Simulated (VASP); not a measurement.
# GaP (F-43m) in VASP: further runs

Runs on GaP. Level: PBEsol. Tasks: elastic constants.

All numbers are computed with VASP 6.6.1; they aren't measurements. Logs are shortened: lines on timing, memory, paths and dates and some standing lists are left out, and cuts for length are marked.

## 1. The cell of the first run

Symmetry: F-43m, No. 216, cubic system. Conventional cell: a = 5.205 Å, b = 5.205 Å, c = 5.205 Å, α = 90.00°, β = 90.00°, γ = 90.00°. Within 3.0 Å of Ga (site symmetry -43m) lie 4 P at 2.25 Å. Within 3.0 Å of P (site symmetry -43m) lie 4 Ga at 2.25 Å.

## 2. Elastic constants, PBEsol

INCAR

```
PREC = Accurate
ENCUT = 600
EDIFF = 1E-8
ISMEAR = 0
SIGMA = 0.01
LREAL = F
LASPH = T
NELM = 100
ALGO = Normal
ISIF = 3
LWAVE = F
LCHARG = T
GGA = PS
NBANDS = 16
IBRION = 6
NFREE = 2
POTIM = 0.015
NSW = 1
```

KPOINTS

```
Automatic mesh
0
Gamma
  8 8 8
```

POSCAR

```
GaP
1.0
    0.0000000000      2.6023468015      2.6023468015
    2.6023468015      0.0000000000      2.6023468015
    2.6023468015      2.6023468015      0.0000000000
Ga P
1 1
Direct
    0.0000000000      0.0000000000      0.0000000000
    0.7500000000      0.7500000000      0.7500000000
```

Potentials or basis: VASP PAW PBE potentials, release 64 (Ga_d, P).

Launch:

```console
$ cat potpaw_PBE.64/Ga_d/POTCAR potpaw_PBE.64/P/POTCAR > POTCAR
$ mpirun -np 1 vasp_std > vasp.out
```

OUTCAR:

```text
PREC = Accurate
   ENCUT = 600
   EDIFF = 1E-8
   ISMEAR = 0
   LREAL = F
   LASPH = T
   NELM = 100
   ISIF = 3
   GGA = PS
   IBRION = 6
   NFREE = 2
   POTIM = 0.015
   NSW = 1

 ion  position               nearest neighbor table
   1  0.000  0.000  0.000-   2 2.25   2 2.25   2 2.25   2 2.25
   2  0.750  0.750  0.750-   1 2.25   1 2.25   1 2.25   1 2.25

  LATTYP: Found a face centered cubic cell.
 ALAT       =     5.2046936030

  Lattice vectors:

 A1 = (   0.0000000000,   2.6023468015,   2.6023468015)
 A2 = (   2.6023468015,   0.0000000000,   2.6023468015)
 A3 = (   2.6023468015,   2.6023468015,   0.0000000000)

Analysis of symmetry for initial positions (statically):
=====================================================================
 Subroutine PRICEL returns:
 Original cell was already a primitive cell.

 Routine SETGRP: Setting up the symmetry group for a
 face centered cubic supercell.

 Subroutine GETGRP returns: Found 24 space group operations
 (whereof 24 operations were pure point group operations)
 out of a pool of 48 trial point group operations.

The static configuration has the point symmetry T_d .

Analysis of symmetry for dynamics (positions and initial velocities):
=====================================================================
 Subroutine PRICEL returns:
 Original cell was already a primitive cell.

 Routine SETGRP: Setting up the symmetry group for a
 face centered cubic supercell.

 Subroutine GETGRP returns: Found 24 space group operations
 (whereof 24 operations were pure point group operations)
 out of a pool of 48 trial point group operations.

The dynamic configuration has the point symmetry T_d .

 Subroutine INISYM returns: Found 24 space group operations
 (whereof 24 operations are pure point group operations),
 and found     1 'primitive' translations

----------------------------------------------------------------------------------------

                                     Primitive cell

  volume of cell :      35.2473

  direct lattice vectors                    reciprocal lattice vectors
     0.000000000  2.602346801  2.602346801    -0.192134269  0.192134269  0.192134269
     2.602346801  0.000000000  2.602346801     0.192134269 -0.192134269  0.192134269
     2.602346801  2.602346801  0.000000000     0.192134269  0.192134269 -0.192134269

  length of vectors
     3.680274141  3.680274141  3.680274141     0.332786316  0.332786316  0.332786316

  position of ions in fractional coordinates (direct lattice)
     0.000000000  0.000000000  0.000000000
     0.750000000  0.750000000  0.750000000

  ion indices of the primitive-cell ions
   primitive index   ion index
                 1           1
                 2           2

----------------------------------------------------------------------------------------

 KPOINTS: Automatic mesh

Automatic generation of k-mesh.
 Grid dimensions read from file:
 generate k-points for:    8    8    8

 Generating k-lattice:

  Cartesian coordinates                     Fractional coordinates (reciprocal lattice)
    -0.024016784  0.024016784  0.024016784     0.125000000  0.000000000  0.000000000
     0.024016784 -0.024016784  0.024016784     0.000000000  0.125000000  0.000000000
     0.024016784  0.024016784 -0.024016784     0.000000000  0.000000000  0.125000000

  Length of vectors
     0.041598289  0.041598289  0.041598289

  Shift w.r.t. Gamma in fractional coordinates (k-lattice)
     0.000000000  0.000000000  0.000000000

 Subroutine IBZKPT returns following result:
 ===========================================

 Found     29 irreducible k-points:

 Following reciprocal coordinates:
            Coordinates               Weight
  0.000000  0.000000  0.000000      1.000000
  0.125000  0.000000  0.000000      8.000000
  0.250000  0.000000  0.000000      8.000000
  0.375000  0.000000  0.000000      8.000000
  0.500000  0.000000  0.000000      4.000000
  0.125000  0.125000  0.000000      6.000000
[... 16 lines left out ...]
  0.500000  0.250000  0.125000     48.000000
 -0.375000  0.250000  0.125000     24.000000
 [... further k-points ...]
   k-points           NKPTS =     29   k-points in BZ     NKDIM =     29   number of bands    NBANDS=     16
   number of dos      NEDOS =    301   number of ions     NIONS =      2
   total plane-waves  NPLWV =  27000
   dimension x,y,z NGX =    30 NGY =   30 NGZ =   30
[... 31 lines left out ...]
   IALGO  =     38    algorithm
   IMIX   =      4    mixing-type and parameters
     AMIX     =   0.40;   BMIX     =  1.00
     AMIX_MAG =   1.60;   BMIX_MAG =  1.00
  volume/ion in A,a.u.               =      17.62       118.93
  Fermi-wavevector in a.u.,A,eV,Ry     =   1.308551  2.472802 23.297317  1.712304
  Thomas-Fermi vector in A             =   2.439210
   LORBIT       =      0    0 simple, 1 ext, 2 COOP (PROOUT), +10 PAW based schemes
   GGA     = PS    functional components
   LHFCALC =     F    Hartree Fock is set to
   AEXX    =    0.0000 exact exchange contribution
   IVDW    =     0    specifies the selected vdW correction
   LEPSILON=     F    determine dielectric tensor
   LRPA    =     F    only Hartree local field effects (RPA)
 finite differences with symmetry
 non-spin polarized calculation
 Gauss-broadening in eV      SIGMA  =   0.01
  energy-cutoff  :      600.00
  volume of cell :       35.25
 maximum number of plane-waves:      1243
 NGX is ok and might be reduce to    30
   NGX = 15   NGY = 15   NGZ = 15

--------------------------------------- Ionic step        1  -------------------------------------------

 number of electron      17.9999993 magnetization

 Free energy of the ion-electron system (eV)
  ---------------------------------------------------
  ext. energy  EPLUGINS =         0.00000000
  ---------------------------------------------------
  free energy    TOTEN  =        -9.71736310 eV

  energy without entropy =       -9.71736310  energy(sigma->0) =       -9.71736310

------------------------ aborting loop because EDIFF is reached ----------------------------------------

  FORCE on cell =-STRESS in cart. coord.  units (eV):
  Direction    XX          YY          ZZ          XY          YZ          ZX
  --------------------------------------------------------------------------------------
  -------------------------------------------------------------------------------------
  Total        3.2600254      3.2600254      3.2600254      0.0000000      0.0000000      0.0000000
  in kB      148.1856193    148.1856193    148.1856193      0.0000000      0.0000000      0.0000000
  external PRESSURE =     148.1856193 kB  Pullay stress =       0.0000000 kB
[... 89 lines left out ...]
  FREE ENERGIE OF THE ION-ELECTRON SYSTEM (eV)
  ---------------------------------------------------
  free  energy   TOTEN  =        -9.6636500537 eV

  energy  without entropy=       -9.6636500537  energy(sigma->0) =       -9.66365005

[... ionic steps 4 to 14 ...]

--------------------------------------- Ionic step       15  -------------------------------------------

 number of electron      17.9999996 magnetization

------------------------ aborting loop because EDIFF is reached ----------------------------------------
[... 67 lines left out ...]
--------------------------------------- Ionic step       17  -------------------------------------------

 number of electron      17.9999994 magnetization

 Free energy of the ion-electron system (eV)
  ---------------------------------------------------
  ext. energy  EPLUGINS =         0.00000000
  ---------------------------------------------------
  free energy    TOTEN  =        -9.71582475 eV

  energy without entropy =       -9.71582475  energy(sigma->0) =       -9.71582475

 E-fermi :   6.2127     XC(G=0): -10.6620

 val. band max:        6.1457533528   @ k =   0.0000   0.0000   0.0000
 cond. band min:       7.2877908848   @ k =   0.0000   0.5000   0.5000
 fundamental gap:      1.1420375320
 Fermi energy:         6.2127396571

 k-point     1 :       0.0000    0.0000    0.0000
  band No.  band energies     occupation
      1      -8.7722      2.00000
      2      -8.7688      2.00000
      3      -8.7642      2.00000
      4      -8.6171      2.00000
      5      -8.6170      2.00000
      6      -7.5665      2.00000
[... 433 lines left out ...]
      3      -8.7031      2.00000
      4      -8.6266      2.00000
      5      -8.6057      2.00000
      6      -4.4960      2.00000
[... 8 lines left out ...]
     15      18.4412      0.00000
     16      19.3908      0.00000

 [... further k-points ...]

------------------------ aborting loop because EDIFF is reached ----------------------------------------

  FORCE on cell =-STRESS in cart. coord.  units (eV):
  Direction    XX          YY          ZZ          XY          YZ          ZX
  --------------------------------------------------------------------------------------
  -------------------------------------------------------------------------------------
  Total        3.2595638      3.2640369      3.2640369      0.0000000     -0.2069311      0.0000000
  in kB      148.1646333    148.3679595    148.3679595      0.0000000     -9.4061255      0.0000000
  external PRESSURE =     148.3001841 kB  Pullay stress =       0.0000000 kB
[... 17 lines left out ...]
  FREE ENERGIE OF THE ION-ELECTRON SYSTEM (eV)
  ---------------------------------------------------
  free  energy   TOTEN  =        -9.7158247515 eV

  energy  without entropy=       -9.7158247515  energy(sigma->0) =       -9.71582475

 INTERNAL STRAIN TENSORS FROM STRAINED CELLS
 ============================================

 INTERNAL STRAIN TENSOR FOR ION    1 for displacements in x,y,z  (eV/Angst):
          X           Y           Z          XY          YZ          ZX
  --------------------------------------------------------------------------------
  x    -0.00000     0.00000    -0.00000    -0.00000   -13.80406    -0.00000
  y    -0.00000     0.00000    -0.00000    -0.00000     0.00000   -13.80402
  z    -0.00000     0.00000     0.00000   -13.80333     0.00000     0.00000

 INTERNAL STRAIN TENSORS FROM DISPLACED ATOMS
 ============================================

 INTERNAL STRAIN TENSOR FOR ION    1 for displacements in x,y,z  (eV/Angst):
          X           Y           Z          XY          YZ          ZX
  --------------------------------------------------------------------------------
  x    -0.00000     0.00000     0.00000     0.00000   -13.79997     0.00000
  y     0.00000     0.00000     0.00000     0.00000     0.00000   -13.79997
  z     0.00000     0.00000     0.00000   -13.79997     0.00000     0.00000

 INTERNAL STRAIN TENSOR FOR ION    2 for displacements in x,y,z  (eV/Angst):
          X           Y           Z          XY          YZ          ZX
  --------------------------------------------------------------------------------
  x     0.00000     0.00000     0.00000     0.00000    13.80076     0.00000
  y     0.00000     0.00000     0.00000     0.00000     0.00000    13.80076
  z     0.00000     0.00000     0.00000    13.80076     0.00000     0.00000

 Eigenvectors and eigenvalues of the dynamical matrix
 ----------------------------------------------------

   1 f  =   12.482733 THz    78.431325 2PiTHz  416.379156 cm-1    51.624413 meV
             X         Y         Z           dx          dy          dz
      0.000000  0.000000  0.000000    -0.552258   -0.049720    0.000000
      3.903520  3.903520  3.903520     0.828837    0.074621    0.000000
[... 21 lines left out ...]
   6 f/i=    0.001826 THz     0.011472 2PiTHz    0.060905 cm-1     0.007551 meV
             X         Y         Z           dx          dy          dz
      0.000000  0.000000  0.000000    -0.588447    0.588447    0.000000
      3.903520  3.903520  3.903520    -0.392085    0.392085    0.000000

--------------------------------------------------------------------------------------------------------

 ELASTIC MODULI CONTR FROM IONIC RELAXATION (kBar)
 Direction    XX          YY          ZZ          XY          YZ          ZX
 --------------------------------------------------------------------------------
 XX          -0.0000      0.0000      0.0000      0.0000     -0.0000      0.0000
 YY           0.0000     -0.0000      0.0000      0.0000      0.0000      0.0000
 ZZ           0.0000      0.0000      0.0000      0.0000      0.0000      0.0000
 XY           0.0000      0.0000      0.0000   -633.2051      0.0000      0.0000
 YZ          -0.0000      0.0000      0.0000      0.0000   -633.2051      0.0000
 ZX           0.0000      0.0000      0.0000      0.0000      0.0000   -633.2051
 --------------------------------------------------------------------------------

 TOTAL ELASTIC MODULI (kBar)
 Direction    XX          YY          ZZ          XY          YZ          ZX
 --------------------------------------------------------------------------------
 XX        1783.8217   1062.7396   1062.7396      0.0000      0.0000      0.0000
 YY        1062.7396   1783.8217   1062.7396      0.0000      0.0000      0.0000
 ZZ        1062.7396   1062.7396   1783.8217      0.0000      0.0000     -0.0000
 XY           0.0000      0.0000      0.0000    734.8811      0.0000      0.0000
 YZ           0.0000      0.0000      0.0000      0.0000    734.8811      0.0000
 ZX           0.0000      0.0000     -0.0000      0.0000      0.0000    734.8811
 --------------------------------------------------------------------------------
```

It took 26 min on 1 thread of Intel Xeon 8259CL, shared host; peak memory 0.33 GiB.

Results:

| Item | Value |
| --- | --- |
| Elastic constants C11, C12, C44 | 193, 121, 73 GPa |
| Voigt bulk modulus | 145 GPa |
| Highest phonon frequency at Γ, LO-TO splitting left out | 416 cm⁻¹ |

Phonon frequencies in cm⁻¹ (negative: imaginary):
```csv
q point,frequencies
"(0.000, 0.000, 0.000)",0 0 0 416 416 416
```

Elastic tensor in Voigt notation (GPa, in the Cartesian axes of the cell as first typed):
```
193 121 121   0   0   0
121 193 121   0   0   0
121 121 193   0   0   0
  0   0   0  73   0   0
  0   0   0   0  73   0
  0   0   0   0   0  73
```

Clamped-ion elastic tensor (GPa):
```
193 121 121   0   0   0
121 193 121   0   0   0
121 121 193   0   0   0
  0   0   0 137   0   0
  0   0   0   0 137   0
  0   0   0   0   0 137
```

Note on the elastic constants: the cell is under a pressure of 14.8 GPa, the mean of the first three numbers on the first "in kB" line of OUTCAR. By the convention of its IBRION = 6 tables, VASP leaves the pressure out of the nine constants of the upper-left block (C11, C12, …, C33). The slopes of stress against strain, which give the moduli and decide stability, include it. So 14.8 GPa was added to those nine, and the others, such as C44, are unchanged. That makes C11 193 GPa in place of 178, and the Voigt bulk modulus 145 GPa in place of 130. The table in the OUTCAR excerpt is as VASP printed it.

Caveat: the cell is under stress, which shifts elastic constants; the PAW data sets were made with another functional, which shifts forces and pressure a little.

## 3. Elastic constants, PBEsol

This run uses another cell than the first one, of 18.28 Å³/atom.

Changes to INCAR since step 2:

```diff
@@ -11,5 +11,4 @@
 LWAVE = F
-LCHARG = T
+LCHARG = F
 GGA = PS
-NBANDS = 16
 IBRION = 6
```

KPOINTS is that of step 2.

POSCAR

```
GaP
1.0
    0.0000000000      2.6343544470      2.6343544470
    2.6343544470      0.0000000000      2.6343544470
    2.6343544470      2.6343544470      0.0000000000
Ga P
1 1
Direct
    0.0000000000      0.0000000000      0.0000000000
    0.7500000000      0.7500000000      0.7500000000
```

Potentials or basis: VASP PAW PBE potentials, release 64 (Ga_d, P).

Launch:

```console
$ cat potpaw_PBE.64/Ga_d/POTCAR potpaw_PBE.64/P/POTCAR > POTCAR
$ mpirun -np 1 vasp_std > vasp.out
```

OUTCAR:

```text
PREC = Accurate
   ENCUT = 600
   EDIFF = 1E-8
   ISMEAR = 0
   LREAL = F
   LASPH = T
   NELM = 100
   ISIF = 3
   GGA = PS
   IBRION = 6
   NFREE = 2
   POTIM = 0.015
   NSW = 1

 ion  position               nearest neighbor table
   1  0.000  0.000  0.000-   2 2.28   2 2.28   2 2.28   2 2.28
   2  0.750  0.750  0.750-   1 2.28   1 2.28   1 2.28   1 2.28
[... 834 lines left out ...]
             X         Y         Z           dx          dy          dz
      0.000000  0.000000  0.000000     0.000000    0.554906   -0.000000
      3.951532  3.951532  3.951532    -0.000000   -0.831913   -0.000000
[... 21 lines left out ...]
   6 f/i=    0.004203 THz     0.026408 2PiTHz    0.140196 cm-1     0.017382 meV
             X         Y         Z           dx          dy          dz
      0.000000  0.000000  0.000000     0.797672   -0.221667    0.081629
      3.951532  3.951532  3.951532     0.532066   -0.147857    0.054448

--------------------------------------------------------------------------------------------------------

 ELASTIC MODULI CONTR FROM IONIC RELAXATION (kBar)
 Direction    XX          YY          ZZ          XY          YZ          ZX
 --------------------------------------------------------------------------------
 XX          -0.0000     -0.0000     -0.0000     -0.0000     -0.0000      0.0000
 YY          -0.0000     -0.0000     -0.0000     -0.0000     -0.0000      0.0000
 ZZ          -0.0000     -0.0000     -0.0000     -0.0000     -0.0000      0.0000
 XY          -0.0000     -0.0000     -0.0000   -493.3166      0.0000      0.0000
 YZ          -0.0000     -0.0000     -0.0000      0.0000   -493.3166      0.0000
 ZX           0.0000      0.0000      0.0000      0.0000      0.0000   -493.3166
 --------------------------------------------------------------------------------

 TOTAL ELASTIC MODULI (kBar)
 Direction    XX          YY          ZZ          XY          YZ          ZX
 --------------------------------------------------------------------------------
 XX        1652.9742    915.3087    915.3087     -0.0000      0.0000     -0.0000
 YY         915.3087   1652.9742    915.3087     -0.0000     -0.0000      0.0000
 ZZ         915.3087    915.3087   1652.9742     -0.0000     -0.0000      0.0000
 XY          -0.0000     -0.0000     -0.0000    731.6532      0.0000      0.0000
 YZ           0.0000     -0.0000     -0.0000      0.0000    731.6532      0.0000
 ZX          -0.0000      0.0000      0.0000      0.0000      0.0000    731.6532
 --------------------------------------------------------------------------------
```

OSZICAR:

```text
N       E                     dE             d eps       ncg     rms          rms(c)
DAV:   1     0.883937255986E+02    0.88394E+02   -0.10133E+04   754   0.224E+03
DAV:   2    -0.309473729957E+01   -0.91488E+02   -0.88052E+02   804   0.368E+02
DAV:   3    -0.100158661641E+02   -0.69211E+01   -0.68808E+01   929   0.815E+01
[... 204 lines left out ...]
DAV:   4    -0.981696358726E+01    0.84993E-05   -0.93706E-05  3088   0.104E-01    0.922E-03
DAV:   5    -0.981696272692E+01    0.86035E-06   -0.18225E-05  2730   0.385E-02    0.750E-03
DAV:   6    -0.981696284156E+01   -0.11464E-06   -0.86847E-07  2798   0.920E-03    0.341E-03
DAV:   7    -0.981696279638E+01    0.45177E-07   -0.17285E-07  3124   0.357E-03    0.766E-04
DAV:   8    -0.981696279722E+01   -0.83128E-09   -0.38660E-08  2902   0.149E-03
  17 F= -.98169628E+01 E0= -.98169628E+01  d E =-.707411E-41
```

stdout:

```text
POSCAR found type information on POSCAR GaP
 POSCAR found :  2 types and       2 ions
 scaLAPACK will be used
 -----------------------------------------------------------------------------
|                                                                             |
|                                                                             |
|     You enforced a specific xc type in the INCAR file but a different       |
|     I HOPE YOU KNOW WHAT YOU ARE DOING!                                     |
[... 32 lines left out ...]
 Finite differences progress:
 bond charge predicted
 Finite differences progress:
 bond charge predicted
 Finite differences progress:
 bond charge predicted
 Finite differences progress:
 bond charge predicted
 Finite differences progress:
 bond charge predicted
 Finite differences progress:
 bond charge predicted
 Finite differences progress:
```

It took 22 min on 1 thread of Intel Xeon 8259CL, shared host; peak memory 0.31 GiB.

Results:

| Property | Result |
| --- | --- |
| Elastic constants C11, C12, C44 | 175, 101, 73 GPa |
| Voigt bulk modulus | 126 GPa |
| Highest phonon frequency at Γ, LO-TO splitting left out | 399 cm⁻¹ |

Phonon frequencies in cm⁻¹ (negative: imaginary):
```
              q point        frequencies
(0.000, 0.000, 0.000)  0 0 0 399 399 399
```

Elastic tensor in Voigt notation (GPa, in the Cartesian axes of the cell as first typed):
```
175 101 101   0   0   0
101 175 101   0   0   0
101 101 175   0   0   0
  0   0   0  73   0   0
  0   0   0   0  73   0
  0   0   0   0   0  73
```

Clamped-ion elastic tensor (GPa):
```
175 101 101   0   0   0
101 175 101   0   0   0
101 101 175   0   0   0
  0   0   0 122   0   0
  0   0   0   0 122   0
  0   0   0   0   0 122
```

Note on the elastic constants: here the cell is under a pressure of 9.9 GPa, so 9.9 GPa was added to the nine constants of the upper-left block (C11, C12, …, C33). That makes C11 175 GPa in place of 165, and the Voigt bulk modulus 126 GPa in place of 116. The table in the OUTCAR excerpt is as VASP printed it.

Caveat: the cell is under stress, which shifts elastic constants; the PAW data sets were made with another functional, which shifts forces and pressure a little.

(Continued in part 2 of 2.)
